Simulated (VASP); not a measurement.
# PbC (P6_3/mmc) in VASP: single point with PBE

Aim: the single point of PbC with PBE.

Program: VASP 6.6.1. These are calculated values, not measurements. Logs are shortened: lines on timing, memory, paths and dates and some standing lists are left out, and cuts for length are marked.

**1. The cell of the first run**

The structure is hexagonal, space group P6_3/mmc (No. 194). Conventional cell: a = 3.657 Å, b = 3.657 Å, c = 5.977 Å, α = 90.00°, β = 90.00°, γ = 120.00°. Pb (site symmetry -6m2) has 6 C at 2.59 Å within 3.4 Å. C (site symmetry -3m) has 6 Pb at 2.59 Å and 2 C at 2.99 Å within 3.4 Å.

The cell was generated, and may not be a known phase.

**2. Single point, PBE**

INCAR

```
PREC = Accurate
ENCUT = 600
EDIFF = 1E-6
ISMEAR = 0
SIGMA = 0.2
LREAL = F
LASPH = T
NELM = 120
ALGO = Normal
ISIF = 2
LWAVE = F
LCHARG = F
GGA = PE
NBANDS = 26
GGA_COMPAT = F
```

KPOINTS

```
Automatic mesh
0
Gamma
  6 6 4
```

POSCAR

```
PbC
1.0
    3.6571079467      0.0000000028      0.0000000000
   -1.8285539758      3.1671483848      0.0000000000
    0.0000000000      0.0000000000      5.9772691684
Pb C
2 2
Direct
    0.3333333333      0.6666666667      0.2500000000
    0.6666666667      0.3333333333      0.7500000000
    0.0000000000      0.0000000000      0.0000000000
    0.0000000000      0.0000000000      0.5000000000
```

Potentials or basis: VASP PAW PBE potentials, release 64 (Pb_d, C).

The run is started by

```sh
cat potpaw_PBE.64/Pb_d/POTCAR potpaw_PBE.64/C/POTCAR > POTCAR
mpirun -np 1 vasp_std > vasp.out
```

OUTCAR:

```text
PREC = Accurate
   ENCUT = 600
   EDIFF = 1E-6
   ISMEAR = 0
   LREAL = F
   LASPH = T
   NELM = 120
   ISIF = 2
   GGA = PE

 ion  position               nearest neighbor table
   1  0.333  0.667  0.250-   3 2.59   4 2.59   3 2.59   4 2.59   3 2.59   4 2.59   2 3.66   2 3.66
                             2 3.66   2 3.66   2 3.66   2 3.66
   2  0.667  0.333  0.750-   3 2.59   4 2.59   3 2.59   4 2.59   3 2.59   4 2.59   1 3.66   1 3.66
                             1 3.66   1 3.66   1 3.66   1 3.66
   3  0.000  0.000  0.000-   1 2.59   2 2.59   1 2.59   2 2.59   2 2.59   1 2.59
   4  0.000  0.000  0.500-   1 2.59   2 2.59   1 2.59   2 2.59   2 2.59   1 2.59

  LATTYP: Found a hexagonal cell.
 ALAT       =     3.6571079467
 C/A-ratio  =     1.6344251402

  Lattice vectors:

 A1 = (   3.6571079467,   0.0000000028,   0.0000000000)
 A2 = (  -1.8285539758,   3.1671483848,   0.0000000000)
 A3 = (   0.0000000000,   0.0000000000,   5.9772691684)

Analysis of symmetry for initial positions (statically):
=====================================================================
 Subroutine PRICEL returns:
 Original cell was already a primitive cell.

 Routine SETGRP: Setting up the symmetry group for a
 hexagonal supercell.

 Subroutine GETGRP returns: Found 24 space group operations
 (whereof 12 operations were pure point group operations)
 out of a pool of 24 trial point group operations.

The static configuration has the point symmetry D_3d.
 The point group associated with its full space group is D_6h.

Analysis of symmetry for dynamics (positions and initial velocities):
=====================================================================
 Subroutine PRICEL returns:
 Original cell was already a primitive cell.

 Routine SETGRP: Setting up the symmetry group for a
 hexagonal supercell.

 Subroutine GETGRP returns: Found 24 space group operations
 (whereof 12 operations were pure point group operations)
 out of a pool of 24 trial point group operations.

The dynamic configuration has the point symmetry D_3d.
 The point group associated with its full space group is D_6h.

 Subroutine INISYM returns: Found 24 space group operations
 (whereof 12 operations are pure point group operations),
 and found     1 'primitive' translations
[... 89 lines left out ...]
   ISPIN  =      1    spin polarized calculation?
   LNONCOLLINEAR =      F non collinear calculations
   LSORBIT =      F    spin-orbit coupling
   LASPH  =      T    aspherical Exc in radial PAW
   ENCUT  =  600.0 eV  44.10 Ry    6.64 a.u.   7.30  7.30 11.94*2*pi/ulx,y,z
   NELM   =    120;   NELMIN=  2; NELMDL= -5     # of ELM steps
   EDIFF  = 0.1E-05   stopping-criterion for ELM
   LREAL  =      F    real-space projection
   EDIFFG = 0.1E-04   stopping-criterion for IOM
   NSW    =      0    number of steps for IOM
   IBRION =     -1    ionic relax: 0-MD 1-quasi-New 2-CG
   NFREE  =      0    steps in history (QN), initial steepest desc. (CG)
   ISIF   =      2    stress and relaxation
   ISYM   =      2    0-nonsym 1-usesym 2-fastsym
   POTIM  = 0.5000    time-step for ionic-motion
   TEBEG  =    0.0;   TEEND  =   0.0 temperature during run
   PSTRESS=    0.0 pullay stress
   NELECT =      36.0000    total number of electrons
   NUPDOWN=      -1.0000    fix difference up-down
   EMIN   =  10.00;   EMAX   =-10.00  energy-range for DOS
   EFERMI =   0.00;   METHOD = LEGACY
   ISMEAR =     0;   SIGMA  =   0.20  broadening in eV -4-tet -1-fermi 0-gaus
   EFERMI_NEDOS =   21; number of points for ismear=-14 and -15
   IALGO  =     38    algorithm
   IMIX   =      4    mixing-type and parameters
     AMIX     =   0.40;   BMIX     =  1.00
     AMIX_MAG =   1.60;   BMIX_MAG =  1.00
  volume/ion in A,a.u.               =      17.31       116.80
  Fermi-wavevector in a.u.,A,eV,Ry     =   1.316455  2.487739 23.579626  1.733054
  Thomas-Fermi vector in A             =   2.446566
   LORBIT       =      0    0 simple, 1 ext, 2 COOP (PROOUT), +10 PAW based schemes
   GGA     = PE    functional components
   LHFCALC =     F    Hartree Fock is set to
   AEXX    =    0.0000 exact exchange contribution
   IVDW    =     0    specifies the selected vdW correction
   LEPSILON=     F    determine dielectric tensor
   LRPA    =     F    only Hartree local field effects (RPA)
 non-spin polarized calculation
 Gauss-broadening in eV      SIGMA  =   0.20
  energy-cutoff  :      600.00
  volume of cell :       69.23
 maximum number of plane-waves:      2352
 NGX is ok and might be reduce to    30
   NGX = 15   NGY = 15   NGZ = 23

 number of electron      35.9999994 magnetization

 Free energy of the ion-electron system (eV)
  ---------------------------------------------------
  ext. energy  EPLUGINS =         0.00000000
  ---------------------------------------------------
  free energy    TOTEN  =       -17.89145795 eV

  energy without entropy =      -17.84597076  energy(sigma->0) =      -17.86871435

 E-fermi :   7.5866     XC(G=0): -11.0452

 val. band max:        7.5863988277   @ k =   0.1667   0.0000   0.2500
 cond. band min:       7.6787760719   @ k =   0.3333   0.3333   0.2500
 fundamental gap:      0.0923772442
 Fermi energy:         7.5865643672

 k-point     1 :       0.0000    0.0000    0.0000
  band No.  band energies     occupation
      1      -9.0744      2.00000
      2      -9.0744      2.00000
      3      -9.0597      2.00000
      4      -9.0315      2.00000
      5      -9.0305      2.00000
      6      -9.0305      2.00000
[... 598 lines left out ...]
     25      15.2571      0.00000
     26      15.2571      0.00000

------------------------ aborting loop because EDIFF is reached ----------------------------------------

  FORCE on cell =-STRESS in cart. coord.  units (eV):
  Direction    XX          YY          ZZ          XY          YZ          ZX
  --------------------------------------------------------------------------------------
  -------------------------------------------------------------------------------------
  Total        0.0249211      0.0249211      0.0103232     -0.0000000      0.0000000     -0.0000000
  in kB        0.5767243      0.5767243      0.2388996     -0.0000000      0.0000000     -0.0000000
  external PRESSURE =       0.4641161 kB  Pullay stress =       0.0000000 kB

 VOLUME and BASIS-vectors are now :
 -----------------------------------------------------------------------------
  energy-cutoff  :      600.00
  volume of cell :       69.23
      direct lattice vectors                 reciprocal lattice vectors
     3.657107947  0.000000003  0.000000000     0.273440110  0.157870721  0.000000000
    -1.828553976  3.167148385  0.000000000    -0.000000000  0.315741442  0.000000000
     0.000000000  0.000000000  5.977269168     0.000000000  0.000000000  0.167300480

 POSITION                                       TOTAL-FORCE (eV/Angst)
 -----------------------------------------------------------------------------------
     -0.00000      2.11143      1.49432        -0.000000     -0.000000     -0.000000
      1.82855      1.05572      4.48295         0.000000     -0.000000     -0.000000
      0.00000      0.00000      0.00000         0.000000      0.000000      0.000000
      0.00000      0.00000      2.98863         0.000000      0.000000      0.000000
 -----------------------------------------------------------------------------------
    total drift:                               -0.000000      0.000000      0.000000

  FREE ENERGIE OF THE ION-ELECTRON SYSTEM (eV)
  ---------------------------------------------------
  free  energy   TOTEN  =       -17.8914579472 eV

  energy  without entropy=      -17.8459707563  energy(sigma->0) =      -17.86871435
```

OSZICAR:

```text
N       E                     dE             d eps       ncg     rms          rms(c)
DAV:   1     0.382481330892E+03    0.38248E+03   -0.19464E+04  1092   0.187E+03
DAV:   2     0.172853641063E+02   -0.36520E+03   -0.35366E+03  1100   0.442E+02
DAV:   3    -0.178174432967E+02   -0.35103E+02   -0.34172E+02  1452   0.154E+02
DAV:   4    -0.194782882787E+02   -0.16608E+01   -0.16412E+01  1360   0.316E+01
DAV:   5    -0.195331670616E+02   -0.54879E-01   -0.54795E-01  1360   0.593E+00    0.604E+00
DAV:   6    -0.178590325581E+02    0.16741E+01   -0.48155E+00  1518   0.192E+01    0.152E+00
DAV:   7    -0.179013832527E+02   -0.42351E-01   -0.60179E-01  1190   0.441E+00    0.121E+00
DAV:   8    -0.179026957446E+02   -0.13125E-02   -0.10977E-01  1540   0.279E+00    0.603E-01
DAV:   9    -0.178910792596E+02    0.11616E-01   -0.29962E-02  1496   0.147E+00    0.121E-01
DAV:  10    -0.178914589051E+02   -0.37965E-03   -0.40350E-03  1356   0.308E-01    0.295E-02
DAV:  11    -0.178914629022E+02   -0.39971E-05   -0.97018E-05  1400   0.632E-02    0.224E-02
DAV:  12    -0.178914588041E+02    0.40981E-05   -0.10615E-05  1284   0.262E-02    0.507E-03
DAV:  13    -0.178914579472E+02    0.85689E-06   -0.48119E-06  1232   0.174E-02
   1 F= -.17891458E+02 E0= -.17868714E+02  d E =-.454872E-01
```

It took 96 s on 1 thread of Intel Xeon 8481C, shared host; peak memory 0.21 GiB.

Results:

```yaml
Free_energy: -17.8915 eV
Pressure: 0.0 GPa
Band_gap_on_the_k_mesh: zero (bands 18 and 19 overlap by 2.08 eV)
```

Levels at points of the mesh, in eV from the Fermi level:
| k point | band 16 | band 17 | band 18 | band 19 | band 20 | band 21 |
| --- | --- | --- | --- | --- | --- | --- |
| (0.00, 0.00, 0.00) | -0.63 | 0.21 | 0.35 | 0.35 | 2.27 | 3.05 |
| (0.50, 0.00, 0.00) | -3.76 | -2.54 | 0.20 | 1.34 | 1.39 | 3.07 |
| (0.00, 0.00, 0.50) | -0.24 | -0.24 | -0.24 | 0.51 | 0.51 | 5.88 |
| (0.50, 0.00, 0.50) | -2.20 | -1.48 | -1.48 | -0.33 | -0.33 | 3.72 |

Caveat: spin-orbit coupling is left out, which moves the levels of the heavy elements.

The gap in the log of VASP goes by the Fermi energy; the results here count the filled bands.